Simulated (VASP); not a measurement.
C:

```
CELL_PARAMETERS angstrom
2.11510 -1.22117 -0.01018
2.11510 1.22117 -0.01018
-1.38792 0.00000 3.62477
ATOMIC_POSITIONS crystal
C 0.83335 0.83335 0.00004
C 0.16665 0.16665 0.99996
```

```yaml
Program: VASP 6.6.1
Task: relaxation of shape and atoms at fixed volume
Functional: PBEsol
Potentials_or_basis: VASP PAW PBE potentials, release 64 (C)
Cutoff: 600 eV
k_mesh: 14 × 14 × 8
Occupations: gaussian, width 0.01 eV
Spin: no spin polarisation
```

At the start: pressure 5.7 GPa; volume 9.35 Å³/atom.

How do energy, volume and symmetry change on relaxing?

Over 12 steps the energy falls by 3.7 meV/atom; space group R-3m (No. 166, to 0.1 Å) before and after.

Step by step:
```
step  energy change (eV)  largest force (eV/Å)  pressure (GPa)  volume (Å³)
   1              0.0000                0.0002            5.68        18.69
   2             -0.0073                0.0018           -0.97        18.69
   3             -0.0075                0.0015           -0.09        18.69
   4             -0.0075                0.0016           -0.20        18.69
   5             -0.0075                0.0015           -0.08        18.69
   6             -0.0075                0.0014           -0.09        18.69
   7             -0.0075                0.0011           -0.10        18.69
   8             -0.0075                0.0012           -0.09        18.69
   9             -0.0075                0.0013           -0.09        18.69
  10             -0.0075                0.0014           -0.08        18.69
  11             -0.0075                0.0044           -0.08        18.69
  12             -0.0075                0.0010           -0.09        18.69
```

Final structure:
```xyz
2
Lattice="2.1305 -1.2300 -0.0103 2.1305 1.2300 -0.0103 -1.3984 0.0000 3.5728" Properties=species:S:1:pos:R:3 pbc="T T T"
C     3.5508    0.0000   -0.0169
C    -0.6883    0.0000    3.5692
```

Caveat: this functional lacks dispersion, which binds layers or chains, so the pressure and a relaxed spacing across them are unreliable; the PAW data sets were made with another functional, which shifts forces and pressure a little.

Time and hardware: the PBEsol cell relaxation behind this (2 atoms in its input) took 3.9 min on one MPI rank of Intel Xeon Platinum 8259CL (Skylake/Cascade Lake). The command was `mpirun -np 1 vasp_std > vasp.out`. The host was shared with other jobs, which can slow a run.
